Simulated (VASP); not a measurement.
# Sb (P6_3/mmc) in VASP: a series of runs, part 2 of 2

VASP 6.6.1. The steps go on from the part before.

## 3. Single point, PBEsol

This run uses another cell than the first one, of 20.90 Å³/atom.

File INCAR:

```
PREC = Accurate
ENCUT = 500
EDIFF = 1E-6
ISMEAR = -1
SIGMA = 0.1
LREAL = F
LASPH = T
NELM = 120
ALGO = Normal
ISIF = 2
LWAVE = F
LCHARG = T
GGA = PS
LELF = T
LVHAR = T
NBANDS = 12
GGA_COMPAT = F
```

File KPOINTS:

```
regular mesh
0
Gamma
  13 13 7
```

File POSCAR:

```
Sb
1.0
    3.1425789386      0.0000000000      0.0000000000
   -1.5712894693      2.7215531942      0.0000000000
    0.0000000000      0.0000000000      4.8874622422
Sb
2
Direct
    0.3333333333      0.6666666667      0.2500000000
    0.6666666667      0.3333333333      0.7500000000
```

Potentials or basis: VASP PAW PBE potentials, release 64 (Sb).

Launch:

```console
> cat potpaw_PBE.64/Sb/POTCAR > POTCAR
> mpirun -np 1 vasp_std > vasp.out
```

OUTCAR:

```text
PREC = Accurate
   ENCUT = 500
   EDIFF = 1E-6
   ISMEAR = -1
   LREAL = F
   LASPH = T
   NELM = 120
   ISIF = 2
   GGA = PS

 ion  position               nearest neighbor table
   1  0.333  0.667  0.250-   2 3.04   2 3.04   2 3.04   2 3.04   2 3.04   2 3.04
   2  0.667  0.333  0.750-   1 3.04   1 3.04   1 3.04   1 3.04   1 3.04   1 3.04

  LATTYP: Found a hexagonal cell.
 ALAT       =     3.1425789386
 C/A-ratio  =     1.5552392916

  Lattice vectors:

 A1 = (   3.1425789386,   0.0000000000,   0.0000000000)
 A2 = (  -1.5712894693,   2.7215531942,   0.0000000000)
 A3 = (   0.0000000000,   0.0000000000,   4.8874622422)

Analysis of symmetry for initial positions (statically):
=====================================================================
 Subroutine PRICEL returns:
 Original cell was already a primitive cell.

 Routine SETGRP: Setting up the symmetry group for a
 hexagonal supercell.

 Subroutine GETGRP returns: Found 24 space group operations
 (whereof 12 operations were pure point group operations)
 out of a pool of 24 trial point group operations.

The static configuration has the point symmetry D_3d.
 The point group associated with its full space group is D_6h.

Analysis of symmetry for dynamics (positions and initial velocities):
=====================================================================
 Subroutine PRICEL returns:
 Original cell was already a primitive cell.

 Routine SETGRP: Setting up the symmetry group for a
 hexagonal supercell.

 Subroutine GETGRP returns: Found 24 space group operations
 (whereof 12 operations were pure point group operations)
 out of a pool of 24 trial point group operations.

The dynamic configuration has the point symmetry D_3d.
 The point group associated with its full space group is D_6h.

 Subroutine INISYM returns: Found 24 space group operations
 (whereof 12 operations are pure point group operations),
 and found     1 'primitive' translations

[... 123 lines left out ...]
   LEPSILON=     F    determine dielectric tensor
   LRPA    =     F    only Hartree local field effects (RPA)
 non-spin polarized calculation
  energy-cutoff  :      500.00
  volume of cell :       41.80
 maximum number of plane-waves:      1085
 NGX is ok and might be reduce to    24

 number of electron      10.0000000 magnetization

 Free energy of the ion-electron system (eV)
  ---------------------------------------------------
  ext. energy  EPLUGINS =         0.00000000
  ---------------------------------------------------
  free energy    TOTEN  =        -8.02567775 eV

  energy without entropy =       -7.99073739  energy(sigma->0) =       -8.00820757

 E-fermi :  12.1145     XC(G=0): -11.4616

 val. band max:       12.0843944773   @ k =   0.4615   0.0769   0.4286
 cond. band min:      12.1532211312   @ k =   0.3077   0.2308   0.1429
 fundamental gap:      0.0688266539
 Fermi energy:        12.1145479006

 k-point     1 :       0.0000    0.0000    0.0000
  band No.  band energies     occupation
      1      -3.1533      2.00000
      2       2.8313      2.00000
      3       4.5823      2.00000
      4      16.2358      0.00000
      5      16.2358      0.00000
      6      18.5722      0.00000
      7      18.5722      0.00000
      8      20.3159      0.00000
      9      20.6850      0.00000
     10      20.9438      0.00000
     11      23.2001      0.00000
     12      23.2001      0.00000
[... 331 lines left out ...]
 k-point    24 :       0.1538    0.0000    0.1429
  band No.  band energies     occupation
      1      -2.5121      2.00000
      2       2.1877      2.00000
      3       6.4688      2.00000
      4      12.5784      0.01916
      5      14.7569      0.00000
      6      16.2833      0.00000
      7      18.0494      0.00000
      8      18.6719      0.00000
      9      19.5488      0.00000
     10      21.7164      0.00000
     11      21.8990      0.00000
     12      22.8676      0.00000

 [... further k-points ...]

------------------------ aborting loop because EDIFF is reached ----------------------------------------

  FORCE on cell =-STRESS in cart. coord.  units (eV):
  Direction    XX          YY          ZZ          XY          YZ          ZX
  --------------------------------------------------------------------------------------
  -------------------------------------------------------------------------------------
  Total        6.6886084      6.6886084      6.6793095     -0.0000000      0.0000000      0.0000000
  in kB      256.3656958    256.3656958    256.0092808     -0.0000000      0.0000000      0.0000000
  external PRESSURE =     256.2468908 kB  Pullay stress =       0.0000000 kB

 VOLUME and BASIS-vectors are now :
 -----------------------------------------------------------------------------
  energy-cutoff  :      500.00
  volume of cell :       41.80
      direct lattice vectors                 reciprocal lattice vectors
     3.142578939  0.000000000  0.000000000     0.318209986  0.183718621  0.000000000
    -1.571289469  2.721553194  0.000000000     0.000000000  0.367437242  0.000000000
     0.000000000  0.000000000  4.887462242     0.000000000  0.000000000  0.204605161

 POSITION                                       TOTAL-FORCE (eV/Angst)
 -----------------------------------------------------------------------------------
     -0.00000      1.81437      1.22187         0.000000     -0.000000      0.000000
      1.57129      0.90718      3.66560        -0.000000      0.000000      0.000000
 -----------------------------------------------------------------------------------
    total drift:                               -0.000000      0.000000     -0.000000

  FREE ENERGIE OF THE ION-ELECTRON SYSTEM (eV)
  ---------------------------------------------------
  free  energy   TOTEN  =        -8.0256777501 eV

  energy  without entropy=       -7.9907373907  energy(sigma->0) =       -8.00820757
```

It took 18 s on 1 thread of Intel Xeon 8481C, shared host; peak memory 0.17 GiB.

Results:

```yaml
Free_energy: -8.0257 eV
Pressure: 25.6 GPa
Band_gap_on_the_k_mesh: zero (bands 5 and 6 overlap by 8.74 eV)
```

Levels at points of the mesh, in eV from the Fermi level:
```tsv
k point	band 1	band 2	band 3	band 4	band 5	band 6	band 7	band 8	band 9	band 10
(0.00, 0.00, 0.00)	-15.27	-9.28	-7.53	4.12	4.12	6.46	6.46	8.20	8.57	8.83
```

Caveat: the cell stands under pressure; the PAW data sets were made with another functional, which shifts forces and pressure a little; spin-orbit coupling is left out, which moves the levels of the heavy elements.

## 4. Relaxation of shape and atoms at fixed volume, PBEsol

This run uses another cell than the first one, of 23.51 Å³/atom.

File INCAR:

```
PREC = Accurate
ENCUT = 500
EDIFF = 1E-7
ISMEAR = -1
SIGMA = 0.1
LREAL = F
LASPH = T
NELM = 120
ALGO = Normal
ISIF = 4
LWAVE = F
LCHARG = F
GGA = PS
IBRION = 2
NSW = 50
EDIFFG = -0.005
GGA_COMPAT = F
NELMIN = 4
```

File KPOINTS:

```
Automatic mesh
0
Gamma
  13 13 7
```

File POSCAR:

```
Sb
1.0
    3.2850271246      0.0000000000      0.0000000000
   -1.6425135623      2.8449169420      0.0000000000
    0.0000000000      0.0000000000      5.0318815474
Sb
2
Direct
    0.3333333333      0.6666666667      0.2500000000
    0.6666666667      0.3333333333      0.7500000000
```

Launch:

```console
> cat potpaw_PBE.64/Sb/POTCAR > POTCAR
> mpirun -np 1 vasp_std > vasp.out
```

Run time: 37 s. Hardware: 1 thread of Intel Xeon 8481C, shared host; peak memory 0.18 GiB.

The run converged. Its results:

```
Free energy               : -8.5662 eV
Energy gained by relaxing : 0.3 meV/atom
Ionic steps               : 3
Pressure after relaxing   : 9.1 GPa
Band gap on the k mesh    : zero (bands 5 and 6 overlap by 7.50 eV)
```

Step by step:
| step | energy change (eV) | largest force (eV/Å) | pressure (GPa) | volume (Å³) |
| --- | --- | --- | --- | --- |
| 1 | 0.0000 | 0.0000 | 9.17 | 47.03 |
| 2 | -0.0005 | 0.0000 | 9.15 | 47.03 |
| 3 | -0.0007 | 0.0000 | 9.13 | 47.03 |

Final structure:
```
Sb
1.0
     3.27498    0.00000    0.00000
    -1.63749    2.83621    0.00000
     0.00000    0.00000    5.06281
Sb
2
Direct
  0.33333 0.66667 0.25000
  0.66667 0.33333 0.75000
```

Levels at points of the mesh, in eV from the Fermi level:
```
           k point  band 1  band 2  band 3  band 4  band 5  band 6  band 7  band 8  band 9
(0.00, 0.00, 0.00)  -14.11   -8.92   -6.63    3.51    3.51    5.64    5.64    7.39    7.59
```

Caveat: the PAW data sets were made with another functional, which shifts forces and pressure a little; spin-orbit coupling is left out, which moves the levels of the heavy elements.

## 5. Single point, PBEsol

This run uses another cell than the first one, of 10.45 Å³/atom.

File INCAR:

```
PREC = Accurate
ENCUT = 500
EDIFF = 1E-6
ISMEAR = -1
SIGMA = 0.1
LREAL = F
LASPH = T
NELM = 120
ALGO = Normal
ISIF = 2
LWAVE = F
LCHARG = F
GGA = PS
NBANDS = 12
GGA_COMPAT = F
```

File KPOINTS:

```
regular mesh
0
Gamma
  13 13 7
```

File POSCAR:

```
Sb
1.0
    2.4750484877      0.0000000000      0.0000000000
   -1.2375242439      2.1434548659      0.0000000000
    0.0000000000      0.0000000000      3.9396567784
Sb
2
Direct
    0.3333333333      0.6666666667      0.2500000000
    0.6666666667      0.3333333333      0.7500000000
```

Launch:

```console
> cat potpaw_PBE.64/Sb/POTCAR > POTCAR
> mpirun -np 1 vasp_std > vasp.out
```

Run time: 14 s. Hardware: 1 thread of Intel Xeon 8481C, shared host; peak memory 0.14 GiB.

It converged, with:

```
Free energy            : 13.4359 eV
Pressure               : 539.8 GPa
Band gap on the k mesh : zero (bands 5 and 6 overlap by 15.75 eV)
```

Stress tensor (GPa, compression positive):
```
540.15   0.00   0.00
  0.00 540.15   0.00
  0.00   0.00 538.95
```

Levels at points of the mesh, in eV from the Fermi level:
```tsv
k point	band 1	band 2	band 3	band 4	band 5	band 6	band 7	band 8	band 9	band 10
(0.00, 0.00, 0.00)	-25.55	-15.06	-12.56	6.47	8.30	8.30	8.83	9.48	10.42	10.42
```

Caveat: the cell stands under pressure; the PAW data sets were made with another functional, which shifts forces and pressure a little; spin-orbit coupling is left out, which moves the levels of the heavy elements.

## 6. The runs side by side

```csv
task,cell,gap on the mesh (eV),pressure (GPa)
single point,"a = 2.664, b = 2.664, c = 4.251 Å, angles 90.0, 90.0, 120.0°, 2 atoms",none,240.7
single point,"a = 3.143, b = 3.143, c = 4.887 Å, angles 90.0, 90.0, 120.0°, 2 atoms",none,25.6
relaxation of shape and atoms at fixed volume,"relaxed from a = 3.285, b = 3.285, c = 5.032 Å, angles 90.0, 90.0, 120.0°, 2 atoms",none,9.1
single point,"a = 2.475, b = 2.475, c = 3.940 Å, angles 90.0, 90.0, 120.0°, 2 atoms",none,539.8
```

Alike in all rows: level PBEsol; potentials or basis VASP PAW PBE potentials, release 64 (Sb); no spin polarisation; k mesh 13 × 13 × 7; cutoff (eV) 500; smearing fermi-dirac 0.1 eV.

Caveats: the PAW data sets were made with another functional, which shifts forces and pressure a little; spin-orbit coupling is left out, which moves the levels of the heavy elements; the cell stands under pressure (at least some runs).

Absolute energies hang on the potentials; compare differences alone.

The gap in the log of VASP goes by the Fermi energy; the results here count the filled bands.